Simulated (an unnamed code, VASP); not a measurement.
**Two plane-wave programs on Hf3N2**

```
CELL_PARAMETERS angstrom
1.59943 0.92343 7.75484
-1.59943 0.92343 7.75484
0.00000 -1.84686 7.75484
ATOMIC_POSITIONS crystal
Hf 0.77942 0.77942 0.77942
Hf 0.22058 0.22058 0.22058
Hf 0.00000 0.00000 0.00000
N 0.61192 0.61192 0.61192
N 0.38808 0.38808 0.38808
```

Alike in both runs: task single point; functional r2SCAN; k mesh 12 × 12 × 12; occupations fermi-dirac, width 0.05 eV; no spin polarisation.

|  | VASP | unnamed code |
| --- | --- | --- |
| version | VASP 6.6.1 | unnamed code |
| potentials or method | VASP PAW PBE potentials, release 64 (Hf_pv, N) | scalar-relativistic, plane waves, PAW |
| plane-wave cutoff (eV) | 520 | 500 |
| valence electrons in the cell | 40 | 88 |

|  | VASP | unnamed code | unnamed code less VASP |
| --- | --- | --- | --- |
| gap on the k mesh at the Fermi level (eV) | none | none | - |
| pressure (GPa) | 0.1 | 2.0 | +1.91 |
| traceless stress, the component that is largest in VASP (GPa) | -0.17 | -0.30 | -0.128 |
| rms of the force components (eV/Å) | 0.034 | 0.049 | +0.0151 |

VASP's potentials were made for PBE, not for r2SCAN. Atom by atom the forces differ by 0.028 eV/Å (rms over components). A gap of «none» marks a metal or a gap that the smearing closes. VASP's potentials hold 40 valence electrons a cell and the unnamed code's 88, so a difference there can come from the potentials and not from the codes.

Spin-orbit coupling is off throughout.

How long it took:

|  | VASP | unnamed code |
| --- | --- | --- |
| wall time | not given | 175 s |
| run on | 1 core | 1 thread |
| processor | Intel Xeon 8259CL | Intel Xeon at 2.5 GHz (Skylake/Cascade Lake) |
| launch command | `mpirun -np 1 vasp_std > vasp.out` | `dft run input.yaml --threads 1 --pin off --max-ram 2560MiB --backend cpu --events-out ev --progress --plain --runs-dir out` |

Each time is that of a single run on a shared host, so it is rough. A time includes anything else that the run computed. The unnamed code was a development build. These times show the scale of the cost.
